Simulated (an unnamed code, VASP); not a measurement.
## Sb: VASP beside the unnamed code

File INCAR:

```
ALGO = Normal ; EDIFF = 1E-6
ENCUT = 500 ; GGA = PS
GGA_COMPAT = False ; ISIF = 2
ISMEAR = -1 ; LASPH = True
LCHARG = False ; LREAL = False
LWAVE = False ; NBANDS = 8
NELM = 120 ; PREC = Accurate
SIGMA = 0.05
```

KPOINTS

```
k-points
0
Gamma
  8 8 8
```

The input POSCAR:

```
Sb
1.0
    3.1600000000      0.0632000000      0.0000000000
    0.0632000000      3.1600000000      0.0000000000
    0.0000000000      0.0000000000      3.1600000000
Sb
1
Direct
    0.0000000000      0.0000000000      0.0000000000
```

input.yaml

```yaml
crystal:
  lattice:
    - [3.16, 0.0632, 0.0]
    - [0.0632, 3.16, 0.0]
    - [0.0, 0.0, 3.16]
  atoms:
    - { symbol: Sb, position: [0.0, 0.0, 0.0] }
kpoints:
  mp_grid: { grid: [8, 8, 8] }
  band_path:
    path:
      - [0.0, 0.0, 0.0]
      - [0.4807766244, -0.4807766244, 0.0]
      - [0.0, -0.5, 0.0]
      - [0.0, -0.5, -0.5]
      - [0.4807766244, -0.4807766244, -0.5]
      - [0.0, 0.0, -0.5]
      - [0.0, 0.0, 0.0]
      - [-0.5, -0.5, 0.0]
    npoints: 12
scf:
  occupations: { method: fermi_dirac, width: 0.05 }
hamiltonian:
  xc: pbesol
  pseudopotentials: { kind: all_electron, lapw: { basis_error: 0.001 } }
output:
  forces: true
  stress: true
  eigenvalues: true
```

Change from the starting cell: strain_shear_xy = 0.04.

Alike in both runs: functional PBEsol; k mesh 8 × 8 × 8; occupations fermi-dirac, width 0.05 eV; no spin polarisation.

|  | VASP | unnamed code |
| --- | --- | --- |
| version | VASP 6.6.1 | unnamed code |
| potentials or method | VASP PAW PBE potentials, release 64 (Sb), cutoff 500 eV | all-electron LAPW, scalar-relativistic |
| task | single point | band structure |

```csv
,VASP,unnamed code,unnamed code less VASP
gap on the k mesh at the Fermi level (eV),none,none,-
pressure (GPa),-4.7,-4.7,-0.03
"traceless stress, the component that is largest in VASP (GPa)",0.22,0.22,-0.001
```

VASP's potentials were made for PBE, not for PBEsol. A gap of «none» marks a metal or a gap that the smearing closes. The unnamed code ran all-electron here, and VASP with PAW potentials.

Neither program's run includes spin-orbit coupling.

Time and hardware:

|  | VASP | unnamed code |
| --- | --- | --- |
| wall time | not given | 9.4 s |
| run on | 1 core | 1 thread |
| processor | Intel Xeon 8259CL | Arm Neoverse V1 |
| launch command | `mpirun -np 1 vasp_std > vasp.out` | `dft run input.yaml --threads 1 --pin off --max-ram 3072MiB --backend cpu --events-out ev --progress --plain --runs-dir out` |

Each run was timed once on a host shared with other jobs, which can slow it. A time includes anything else that the run computed. The unnamed code was a development build.
